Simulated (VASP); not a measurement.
Here is a VASP 6.6.1 calculation.

The input POSCAR:

```
H
1.0
   11.0000000000      0.0000000000      0.0000000000
    0.0000000000     11.5000000000      0.0000000000
    0.0000000000      0.0000000000     12.0000000000
H
2
Direct
    0.4545454545      0.4782608696      0.4670289284
    0.4545454545      0.4782608696      0.5288044050
```

Contents of INCAR.step1:

```
SYSTEM = H
ALGO = Normal ; EDIFF = 1E-5
ENCUT = 440 ; GGA = PE
GGA_COMPAT = .False. ; ISMEAR = 0
LASPH = .True. ; LCHARG = .False.
LREAL = .False. ; LWAVE = .True.
NBANDS = 8 ; NELM = 120
NELMDL = -8 ; PREC = Accurate
SIGMA = 0.01
```

File INCAR.step2:

```
SYSTEM = H
ALGO = Normal ; EDIFF = 1E-6
ENCUT = 440 ; GGA_COMPAT = .False.
ISIF = 2 ; ISMEAR = 0
ISTART = 1 ; LASPH = .True.
LCHARG = .False. ; LMIXTAU = .True.
LREAL = .False. ; LWAVE = .False.
METAGGA = R2SCAN ; NBANDS = 8
NELM = 120 ; PREC = Accurate
SIGMA = 0.01
```

Contents of KPOINTS:

```
k-points
0
Gamma
  1 1 1
  0 0 0
```

Potentials or basis: VASP PAW PBE potentials, release 64 (H).

Launch:

```sh
$ cat potpaw_PBE.64/H/POTCAR > POTCAR
$ cp INCAR.step1 INCAR
$ mpirun -np 1 vasp_gam > vasp.out
$ cp INCAR.step2 INCAR
$ mpirun -np 1 vasp_gam > vasp.out
```

(1) Estimate the largest force.

(2) Estimate the gap between the frontier levels.

## Answers

(1) 0.017 eV/Å.

(2) 10.85 eV.

Caveat: the PAW data sets were made with another functional, which shifts forces and pressure a little.

Run time: the r2SCAN single point behind this (2 atoms in its input) took 2.3 min of wall time on one MPI rank of AMD EPYC 9R45 (Zen 5). The host was shared with other jobs.
